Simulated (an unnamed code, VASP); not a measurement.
## As in VASP and in the unnamed code

INCAR

```
SYSTEM = As
  ALGO = Normal
  DIPOL = 0.5 0.5 0.641
  EDIFF = 1E-6
  ENCUT = 400
  GGA = PS
  GGA_COMPAT = .FALSE.
  IDIPOL = 3
  ISIF = 2
  ISMEAR = 0
  IVDW = 13
  LASPH = .TRUE.
  LCHARG = .TRUE.
  LDIPOL = .TRUE.
  LELF = .TRUE.
  LREAL = .FALSE.
  LVACPOTAV = .TRUE.
  LVHAR = .TRUE.
  LWAVE = .FALSE.
  NBANDS = 12
  NELM = 120
  NELMDL = -8
  PREC = Accurate
  SIGMA = 0.04
```

KPOINTS

```
k-points
0
G
  12 12 1
  0 0 0
```

Contents of POSCAR:

```
As
1.0
    3.4956906499      0.0000000000      0.0000000000
   -1.7478453250      3.0273569066      0.0000000000
    0.0000000000      0.0000000000     23.2400000000
As
2
Direct
    0.3333333333      0.6666666667      0.6109234012
    0.6666666667      0.3333333333      0.6713792041
```

Input for the unnamed code:

```yaml
crystal:
  lattice:
    - [3.4956906499, 0.0, 0.0]
    - [-1.747845325, 3.0273569066, 0.0]
    - [0.0, 0.0, 23.24]
  atoms:
    - { symbol: As, position: [0.3333333333, 0.6666666667, 0.6109234012] }
    - { symbol: As, position: [0.6666666667, 0.3333333333, 0.6713792041] }
basis:
  ecutwfc: 420
kpoints:
  mp_grid: { grid: [12, 12, 1] }
hamiltonian:
  xc: pbesol
  dispersion: d4
  pseudopotentials: { kind: paw, paw: { folder: soft_1 } }
scf:
  occupations: { method: gaussian, width: 0.04 }
  n_extra_bands: 6
  max_iter: 160
output:
  forces: true
  eigenvalues: true
  write_density: true
  write_potential: true
  elf: true
  volumetric_format: npy
efield:
  axis: 3
  dipole_correction: true
```

Alike in both runs: task single point; functional PBEsol; dispersion D4; k mesh 12 × 12 × 1; occupations gaussian, width 0.04 eV; no spin polarisation.

|  | VASP | unnamed code |
| --- | --- | --- |
| version | VASP 6.6.1 | unnamed code |
| potentials or method | VASP PAW PBE potentials, release 64 (As) | scalar-relativistic, plane waves, PAW |
| plane-wave cutoff (eV) | 400 | 420 |
| valence electrons in the cell | 10 | 30 |

|  | VASP | unnamed code | unnamed code less VASP |
| --- | --- | --- | --- |
| gap on the k mesh at the Fermi level (eV) | 1.32 | 1.31 | -0.005 |
| least direct gap on the mesh (eV) | 2.20 | 2.21 | +0.007 |
| rms of the force components (eV/Å) | 0.048 | 0.022 | -0.0261 |

VASP's potentials were made for PBE, not for PBEsol, and the unnamed code warns of the same on its side. Atom by atom the forces differ by 0.069 eV/Å (rms over components). VASP's potentials hold 10 valence electrons a cell and the unnamed code's 30, so a difference there can come from the potentials and not from the codes. The unnamed code's warnings: xc potential rough in thin density.

How long it took:

- unnamed code: 4.9 s of wall time on 2 threads of an Intel Xeon Platinum 8259CL (Skylake/Cascade Lake), started by `dft run input.yaml --threads 2 --pin off --max-ram 5120MiB --backend cpu --events-out ev --progress --plain --runs-dir out`.

Each time is that of a single run on a host shared with other jobs, which can slow it. A time includes anything else that the run computed. The unnamed code was a development build.
